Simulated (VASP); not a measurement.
# W4N in VASP: relaxation of the atoms with PBE

Aim: the relaxation of the atoms of W4N with PBE.

All numbers are computed with VASP 6.6.1; they aren't measurements. Logs are shortened: lines on timing, memory, paths and dates and some standing lists are left out, and cuts for length are marked.

**1. The cell of the first run**

The cell holds a slab with vacuum, 5 atoms: a = 3.184 Å, b = 3.184 Å, c = 20.143 Å, α = 90.00°, β = 90.00°, γ = 90.00°.

**2. Relaxation of the atoms, PBE**

The input, INCAR:

```
SYSTEM = W4N
PREC = Accurate ; ENCUT = 520
EDIFF = 1E-6 ; ISMEAR = 0
SIGMA = 0.1 ; LREAL = .FALSE.
LASPH = .TRUE. ; NELM = 60
ALGO = Fast ; ISIF = 2
LWAVE = .FALSE. ; LCHARG = .FALSE.
LDIPOL = .TRUE. ; IDIPOL = 3
DIPOL = 0.5 0.5 0.351 ; GGA = PE
IBRION = 2 ; NSW = 36
EDIFFG = -0.025
```

The input, KPOINTS:

```
Automatic mesh
0
G
  8 8 1
  0 0 0
```

The input, POSCAR:

```
W4N
1.0
    3.1836991688      0.0000000000      0.0000000000
    0.0000000000      3.1836991688      0.0000000000
    0.0000000000      0.0000000000     20.1425775749
W N
4 1
Selective dynamics
Direct
    0.5000000000      0.5000000000      0.1985843165  F F F
    0.0000000000      0.0000000000      0.2776134069  F F F
    0.5000000000      0.5000000000      0.3599451800  F F F
    0.0000000000      0.0000000000      0.4290700901  F F F
    0.0000000000      0.5000000000      0.4896383066  F F T
```

Potentials or basis: VASP PAW PBE potentials, release 64 (W_sv, N).

The run is started by

```sh
$ cat potpaw_PBE.64/W_sv/POTCAR potpaw_PBE.64/N/POTCAR > POTCAR
$ mpirun -np 1 vasp_std > vasp.out
```

OUTCAR:

```text
SYSTEM = W4N
   PREC = Accurate
   ENCUT = 520
   EDIFF = 1E-6
   ISMEAR = 0
   LREAL = .FALSE.
   LASPH = .TRUE.
   NELM = 60
   ISIF = 2
   GGA = PE
   IBRION = 2
   NSW = 36
   EDIFFG = -0.025

 ion  position               nearest neighbor table
   1  0.500  0.500  0.199-   2 2.76   2 2.76   2 2.76   2 2.76   3 3.25
   2  0.000  0.000  0.278-   1 2.76   1 2.76   1 2.76   1 2.76   3 2.80   3 2.80   3 2.80   3 2.80
                             4 3.05
   3  0.500  0.500  0.360-   4 2.65   4 2.65   4 2.65   4 2.65   2 2.80   2 2.80   2 2.80   2 2.80
                             1 3.25
   4  0.000  0.000  0.429-   5 2.01   5 2.01   3 2.65   3 2.65   3 2.65   3 2.65   2 3.05
   5  0.000  0.500  0.490-   4 2.01   4 2.01

  LATTYP: Found a simple tetragonal cell.
 ALAT       =     3.1836991688
 C/A-ratio  =     6.3267841925

  Lattice vectors:

 A1 = (   3.1836991688,   0.0000000000,   0.0000000000)
 A2 = (   0.0000000000,   3.1836991688,   0.0000000000)
 A3 = (   0.0000000000,   0.0000000000,  20.1425775749)

Analysis of symmetry for initial positions (statically):
=====================================================================
 Subroutine PRICEL returns:
 Original cell was already a primitive cell.

 Routine SETGRP: Setting up the symmetry group for a
 simple tetragonal supercell.

 Subroutine GETGRP returns: Found  4 space group operations
 (whereof  4 operations were pure point group operations)
 out of a pool of 16 trial point group operations.

The static configuration has the point symmetry C_2v.

Analysis of symmetry for dynamics (positions and initial velocities):
=====================================================================
 Subroutine PRICEL returns:
 Original cell was already a primitive cell.

 Routine SETGRP: Setting up the symmetry group for a
 simple tetragonal supercell.

 Subroutine GETGRP returns: Found  4 space group operations
 (whereof  4 operations were pure point group operations)
 out of a pool of 16 trial point group operations.

The dynamic configuration has the point symmetry C_2v.

Analysis of constrained symmetry for selective dynamics:
=====================================================================
 Subroutine PRICEL returns:
 Original cell was already a primitive cell.

 Routine SETGRP: Setting up the symmetry group for a
 simple tetragonal supercell.

 Subroutine GETGRP returns: Found  4 space group operations
 (whereof  4 operations were pure point group operations)
 out of a pool of 16 trial point group operations.

The constrained configuration has the point symmetry C_2v.

 Subroutine INISYM returns: Found  4 space group operations
 (whereof  4 operations are pure point group operations),
 and found     1 'primitive' translations

----------------------------------------------------------------------------------------

                                     Primitive cell

  volume of cell :     204.1640

  direct lattice vectors                    reciprocal lattice vectors
     3.183699169  0.000000000  0.000000000     0.314100029  0.000000000  0.000000000
     0.000000000  3.183699169  0.000000000     0.000000000  0.314100029  0.000000000
     0.000000000  0.000000000 20.142577575     0.000000000  0.000000000  0.049646079

  length of vectors
     3.183699169  3.183699169 20.142577575     0.314100029  0.314100029  0.049646079

  position of ions in fractional coordinates (direct lattice)
     0.500000000  0.500000000  0.198584317
     0.000000000  0.000000000  0.277613407
     0.500000000  0.500000000  0.359945180
     0.000000000  0.000000000  0.429070090
     0.000000000  0.500000000  0.489638307

  ion indices of the primitive-cell ions
   primitive index   ion index
                 1           1
                 2           2
                 3           3
                 4           4
                 5           5

----------------------------------------------------------------------------------------

 KPOINTS: Automatic mesh

Automatic generation of k-mesh.
 Grid dimensions read from file:
 generate k-points for:    8    8    1

 Generating k-lattice:

  Cartesian coordinates                     Fractional coordinates (reciprocal lattice)
     0.039262504  0.000000000  0.000000000     0.125000000  0.000000000  0.000000000
     0.000000000  0.039262504  0.000000000     0.000000000  0.125000000  0.000000000
     0.000000000  0.000000000  0.049646079     0.000000000  0.000000000  1.000000000

  Length of vectors
     0.039262504  0.039262504  0.049646079

  Shift w.r.t. Gamma in fractional coordinates (k-lattice)
     0.000000000  0.000000000  0.000000000

 Subroutine IBZKPT returns following result:
 ===========================================

 Found     25 irreducible k-points:

 Following reciprocal coordinates:
            Coordinates               Weight
  0.000000  0.000000  0.000000      1.000000
  0.125000  0.000000  0.000000      2.000000
  0.000000  0.125000  0.000000      2.000000
  0.250000  0.000000  0.000000      2.000000
  0.000000  0.250000  0.000000      2.000000
  0.375000  0.000000  0.000000      2.000000
[... 16 lines left out ...]
  0.500000  0.375000  0.000000      2.000000
 -0.375000  0.500000  0.000000      2.000000
   k-points           NKPTS =     25   k-points in BZ     NKDIM =     25   number of bands    NBANDS=     36
   number of dos      NEDOS =    301   number of ions     NIONS =      5
   total plane-waves  NPLWV =  86400
   dimension x,y,z NGX =    24 NGY =   24 NGZ =  150
   dimension x,y,z NGXF=    48 NGYF=   48 NGZF=  300
   ions per type =               4   1
   NGX,Y,Z   is equivalent  to a cutoff of  12.53, 12.53, 12.38 a.u.
   NGXF,Y,Z  is equivalent  to a cutoff of  25.06, 25.06, 24.76 a.u.
 SYSTEM =  W4N
   PREC   = accura    normal or accurate (medium, high low for compatibility)
   ISTART =      0    job   : 0-new  1-cont  2-samecut
   ICHARG =      2    charge: 1-file 2-atom 10-const
   ISPIN  =      1    spin polarized calculation?
   LNONCOLLINEAR =      F non collinear calculations
   LSORBIT =      F    spin-orbit coupling
   LASPH  =      T    aspherical Exc in radial PAW
   ENCUT  =  520.0 eV  38.22 Ry    6.18 a.u.   5.92  5.92 37.45*2*pi/ulx,y,z
   NELM   =     60;   NELMIN=  2; NELMDL= -5     # of ELM steps
   EDIFF  = 0.1E-05   stopping-criterion for ELM
   LREAL  =      F    real-space projection
   EDIFFG = -.3E-01   stopping-criterion for IOM
   NSW    =     36    number of steps for IOM
   IBRION =      2    ionic relax: 0-MD 1-quasi-New 2-CG
   NFREE  =      1    steps in history (QN), initial steepest desc. (CG)
   ISIF   =      2    stress and relaxation
   ISYM   =      2    0-nonsym 1-usesym 2-fastsym
   POTIM  = 0.5000    time-step for ionic-motion
   TEBEG  =    0.0;   TEEND  =   0.0 temperature during run
   PSTRESS=    0.0 pullay stress
   NELECT =      61.0000    total number of electrons
   NUPDOWN=      -1.0000    fix difference up-down
   EMIN   =  10.00;   EMAX   =-10.00  energy-range for DOS
   EFERMI =   0.00;   METHOD = LEGACY
   ISMEAR =     0;   SIGMA  =   0.10  broadening in eV -4-tet -1-fermi 0-gaus
   EFERMI_NEDOS =   21; number of points for ismear=-14 and -15
   IALGO  =     68    algorithm
   IMIX   =      4    mixing-type and parameters
     AMIX     =   0.40;   BMIX     =  1.00
     AMIX_MAG =   1.60;   BMIX_MAG =  1.00
  volume/ion in A,a.u.               =      40.83       275.55
  Fermi-wavevector in a.u.,A,eV,Ry     =   1.094439  2.068191 16.297028  1.197798
  Thomas-Fermi vector in A             =   2.230744
   LORBIT       =      0    0 simple, 1 ext, 2 COOP (PROOUT), +10 PAW based schemes
   GGA     = PE    functional components
   LHFCALC =     F    Hartree Fock is set to
   AEXX    =    0.0000 exact exchange contribution
   IVDW    =     0    specifies the selected vdW correction
   LEPSILON=     F    determine dielectric tensor
   LRPA    =     F    only Hartree local field effects (RPA)
 conjugate gradient relaxation of ions
 non-spin polarized calculation
 RMM-DIIS sequential band-by-band and
 Gauss-broadening in eV      SIGMA  =   0.10
  energy-cutoff  :      520.00
  volume of cell :      204.16
 maximum number of plane-waves:      5576
   NGX = 11   NGY = 11   NGZ = 75

 dipolmoment           0.000000      0.000000     -0.014334 electrons x Angstroem

--------------------------------------- Ionic step        1  -------------------------------------------

 number of electron      60.9999990 magnetization

 Free energy of the ion-electron system (eV)
  ---------------------------------------------------
  ext. energy  EPLUGINS =         0.00000000
  ---------------------------------------------------
  free energy    TOTEN  =       -55.16615353 eV

  energy without entropy =      -55.14488820  energy(sigma->0) =      -55.15552087

------------------------ aborting loop because EDIFF is reached ----------------------------------------

  FORCE on cell =-STRESS in cart. coord.  units (eV):
  Direction    XX          YY          ZZ          XY          YZ          ZX
  --------------------------------------------------------------------------------------
  -------------------------------------------------------------------------------------
  Total       -0.1803601     -6.2694173     -3.2376521      0.0000000      0.0000000      0.0000000
  in kB       -1.4153762    -49.1992707    -25.4074842      0.0000000      0.0000000      0.0000000
  external PRESSURE =     -25.3407104 kB  Pullay stress =       0.0000000 kB
[... 63 lines left out ...]
  energy  without entropy=      -55.3386267004  energy(sigma->0) =      -55.34771776

--------------------------------------- Ionic step        3  -------------------------------------------

 number of electron      60.9999990 magnetization

 dipolmoment           0.000000      0.000000      0.115677 electrons x Angstroem

 Free energy of the ion-electron system (eV)
  ---------------------------------------------------
  ext. energy  EPLUGINS =         0.00000000
  ---------------------------------------------------
  free energy    TOTEN  =       -55.37853241 eV

  energy without entropy =      -55.36075633  energy(sigma->0) =      -55.36964437

 E-fermi :   0.3454     XC(G=0):  -5.6931

 val. band max:        0.3410444339   @ k =   0.3750   0.1250   0.0000
 cond. band min:       0.3681899829   @ k =   0.1250   0.1250   0.0000
 fundamental gap:      0.0271455490
 Fermi energy:         0.3454135844

 k-point     1 :       0.0000    0.0000    0.0000
  band No.  band energies     occupation
      1     -73.6719      2.00000
      2     -73.6292      2.00000
      3     -73.5372      2.00000
      4     -73.4509      2.00000
      5     -38.2230      2.00000
      6     -38.1598      2.00000
[... 925 lines left out ...]
     35       2.2239      0.00000
     36       2.8327      0.00000

 [... further k-points ...]

------------------------ aborting loop because EDIFF is reached ----------------------------------------

 vacuum level on the upper side and lower side of the slab       (xc-potential included)         0.824        -1.198

  FORCE on cell =-STRESS in cart. coord.  units (eV):
  Direction    XX          YY          ZZ          XY          YZ          ZX
  --------------------------------------------------------------------------------------
  -------------------------------------------------------------------------------------
  Total        0.3348479     -0.9391834     -0.2202050      0.0000000      0.0000000      0.0000000
  in kB        2.6277200     -7.3702446     -1.7280590      0.0000000      0.0000000      0.0000000
  external PRESSURE =      -2.1568612 kB  Pullay stress =       0.0000000 kB

 VOLUME and BASIS-vectors are now :
 -----------------------------------------------------------------------------
  energy-cutoff  :      520.00
  volume of cell :      204.16
      direct lattice vectors                 reciprocal lattice vectors
     3.183699169  0.000000000  0.000000000     0.314100029  0.000000000  0.000000000
     0.000000000  3.183699169  0.000000000     0.000000000  0.314100029  0.000000000
     0.000000000  0.000000000 20.142577575     0.000000000  0.000000000  0.049646079
[... 11 lines left out ...]
  FREE ENERGIE OF THE ION-ELECTRON SYSTEM (eV)
  ---------------------------------------------------
  free  energy   TOTEN  =       -55.3785324101 eV

  energy  without entropy=      -55.3607563280  energy(sigma->0) =      -55.36964437

 reached required accuracy - stopping structural energy minimisation

 vacuum level on the upper side and lower side of the slab         6.413         4.320
```

It took 20 min on 1 thread of Oxide Virtual Turin-like, shared host; peak memory 0.34 GiB.

What came out:

```
Free energy               : -55.3785 eV
Energy gained by relaxing : 42.5 meV/atom
Ionic steps               : 3
Band gap on the k mesh    : zero (an odd number of electrons rules out a gap without spin polarisation)
```

Step by step:
| step | energy change (eV) | largest force on free atoms (eV/Å) | pressure (GPa) |
| --- | --- | --- | --- |
| 1 | 0.0000 | 2.4003 | -2.53 |
| 2 | -0.1907 | 0.8258 | -1.00 |
| 3 | -0.2124 | 0.0096 | -0.22 |

Final structure:
```
W N
1.0
     3.18370    0.00000    0.00000
     0.00000    3.18370    0.00000
     0.00000    0.00000   20.14258
W N
4 1
Direct
  0.50000 0.50000 0.19858
  0.00000 0.00000 0.27761
  0.50000 0.50000 0.35995
  0.00000 0.00000 0.42907
  0.00000 0.50000 0.48134
```

Caveat: spin-orbit coupling is left out, which moves the levels of the heavy elements.

The gap in the log of VASP goes by the Fermi energy; the results here count the filled bands.